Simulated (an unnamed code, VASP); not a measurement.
## Two plane-wave programs on K2Ge

File INCAR:

```
SYSTEM = K2Ge
PREC     = Accurate       ! precision mode
ENCUT    = 500            ! plane-wave cutoff, eV
EDIFF    = 1E-6           ! SCF threshold, eV
ISMEAR   = 0              ! smearing method
SIGMA    = 0.1            ! smearing width, eV
LREAL    = .False.        ! projectors in reciprocal space
LASPH    = .True.         ! aspherical terms in the spheres
NELM     = 120            ! most SCF steps
ALGO     = Normal         ! electronic algorithm
ISIF     = 2              ! what is computed and relaxed
LWAVE    = .False.        ! write WAVECAR
LCHARG   = .False.        ! write CHGCAR
GGA      = PE             ! functional
NBANDS   = 23             ! bands
GGA_COMPAT= .False.
```

KPOINTS

```
regular mesh
0
Gamma
  12 12 10
  0 0 0
```

File POSCAR:

```
K2Ge
1.0
    5.8372108739      0.0000000036      0.0000000000
   -2.9186054401      5.0551729023      0.0000000000
    0.0000000000      0.0000000000      3.4233698881
K Ge
2 1
Direct
    0.6666666667      0.3333333333      0.5000000000
    0.3333333333      0.6666666667      0.5000000000
    0.0000000000      0.0000000000      0.0000000000
```

Input for the unnamed code:

```yaml
crystal:
  lattice:
    - [5.8372108739, 3.6e-09, 0.0]
    - [-2.9186054401, 5.0551729023, 0.0]
    - [0.0, 0.0, 3.4233698881]
  atoms:
    - { symbol: K, position: [0.6666666667, 0.3333333333, 0.5] }
    - { symbol: K, position: [0.3333333333, 0.6666666667, 0.5] }
    - { symbol: Ge, position: [0.0, 0.0, 0.0] }
basis:
  ecutwfc: 420
kpoints:
  mp_grid: { grid: [12, 12, 10] }
hamiltonian:
  xc: pbe
scf:
  occupations: { method: gaussian, width: 0.1 }
  algorithm: density_mixing
output:
  forces: true
  eigenvalues: true
  stress: true
```

Alike in both runs: task single point; functional PBE; k mesh 12 × 12 × 10; occupations gaussian, width 0.1 eV; no spin polarisation.

|  | VASP | unnamed code |
| --- | --- | --- |
| version | VASP 6.6.1 | unnamed code |
| potentials or method | VASP PAW PBE potentials, release 64 (K_sv, Ge_d) | scalar-relativistic, plane waves, PAW |
| plane-wave cutoff (eV) | 500 | 420 |
| valence electrons in the cell | 32 | 32 |

|  | VASP | unnamed code | unnamed code less VASP |
| --- | --- | --- | --- |
| gap on the k mesh at the Fermi level (eV) | none | none | - |
| pressure (GPa) | 0.0 | 0.0 | +0.02 |

A gap of «none» marks a metal or a gap that the smearing closes.

Cost of the runs:

- unnamed code: 11 s of wall time on 1 thread of an Arm Neoverse V1, started by `dft run input.yaml --threads 1 --pin off --max-ram 2560MiB --backend cpu --events-out ev --progress --plain --runs-dir out`.

Each time is that of a single run on a host shared with other jobs, which can slow it. A run may also have computed things that aren't shown. The unnamed code was a development build. These times show the scale of the cost.
